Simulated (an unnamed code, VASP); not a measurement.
# B3As in VASP and in the unnamed code

The input INCAR:

```
SYSTEM = B3As
PREC = Accurate
ENCUT = 560
EDIFF = 1E-7
ISMEAR = 0
SIGMA = 0.1
LREAL = .FALSE.
LASPH = .TRUE.
NELM = 120
ALGO = Normal
ISIF = 3
LWAVE = .FALSE.
LCHARG = .FALSE.
GGA = PE
IBRION = 2
NSW = 90
EDIFFG = -0.04
GGA_COMPAT = .FALSE.
NELMIN = 4
```

KPOINTS

```
Automatic mesh
0
G
  6 6 4
  0 0 0
```

POSCAR

```
B3As
1.0
    4.9546496600      0.0000000000      0.0000000000
   -2.4773248300      4.2908524800      0.0000000000
    0.0000000000      0.0000000000      4.4029497900
B As
6 2
Direct
    0.6953384900      0.0000000000      0.7500000000
    0.0000000000      0.3046615100      0.2500000000
    0.3046615100      0.0000000000      0.2500000000
    0.0000000000      0.6953384900      0.7500000000
    0.6953384900      0.6953384900      0.2500000000
    0.3046615100      0.3046615100      0.7500000000
    0.0000000000      0.0000000000      0.0000000000
    0.0000000000      0.0000000000      0.5000000000
```

Input for the unnamed code:

```yaml
crystal:
  lattice:
    - [4.95464966, 0.0, 0.0]
    - [-2.47732483, 4.29085248, 0.0]
    - [0.0, 0.0, 4.40294979]
  atoms:
    - { symbol: B, position: [0.69533849, 0.0, 0.75] }
    - { symbol: B, position: [0.0, 0.30466151, 0.25] }
    - { symbol: B, position: [0.30466151, 0.0, 0.25] }
    - { symbol: B, position: [0.0, 0.69533849, 0.75] }
    - { symbol: B, position: [0.69533849, 0.69533849, 0.25] }
    - { symbol: B, position: [0.30466151, 0.30466151, 0.75] }
    - { symbol: As, position: [0.0, 0.0, 0.0] }
    - { symbol: As, position: [0.0, 0.0, 0.5] }
basis:
  ecutwfc: 420
kpoints:
  mp_grid: { grid: [6, 6, 4] }
hamiltonian:
  xc: pbe
scf:
  occupations: { method: gaussian, width: 0.1 }
  lower_state_search: "off"
output:
  forces: true
  stress: true
  eigenvalues: true
relax:
  adjacent_minimum: "off"
  f_tol: 0.04
  max_steps: 70
  cell: { stress_tol: 0.4 }
```

Change from the starting cell: species swapped into the TiCl3 type (P6_3/mcm, No. 193).

Alike in both runs: task relaxation of cell and atoms; functional PBE; k mesh 6 × 6 × 4; occupations gaussian, width 0.1 eV; no spin polarisation.

|  | VASP | unnamed code |
| --- | --- | --- |
| version | VASP 6.6.1 | unnamed code |
| potentials or method | VASP PAW PBE potentials, release 64 (B, As_d) | scalar-relativistic, plane waves, PAW |
| plane-wave cutoff (eV) | 560 | 420 |
| valence electrons in the cell | 48 | 48 |

|  | VASP | unnamed code | unnamed code less VASP |
| --- | --- | --- | --- |
| gap on the k mesh at the Fermi level, each at its own relaxed structure (eV) | none | none | - |
| relaxed volume (Å³/atom) | 9.79 | 10.13 | +0.342 |
| relaxed length of the cell vector where the two differ most in proportion (Å) | 7.644 | 7.935 | +0.2911 |

A gap of «none» marks a metal or a gap that the smearing closes.

Noted on VASP's run: the volume moved by over 15 %.

How long it took:

|  | VASP | unnamed code |
| --- | --- | --- |
| wall time | not given | 226 s |
| run on | 1 core | 1 thread |
| processor | Intel Xeon Platinum 8259CL (Skylake/Cascade Lake) | Intel Xeon at 2.5 GHz (Skylake/Cascade Lake) |
| launch command | `mpirun -np 1 vasp_std > vasp.out` | `dft run input.yaml --threads 1 --pin off --max-ram 2560MiB --backend cpu --events-out ev --progress --plain --runs-dir out` |

Each time is that of a single run on a shared host, so it is rough. The unnamed code's time covers its whole relaxation, of 24 steps. The unnamed code was a development build. These times show the scale of the cost.
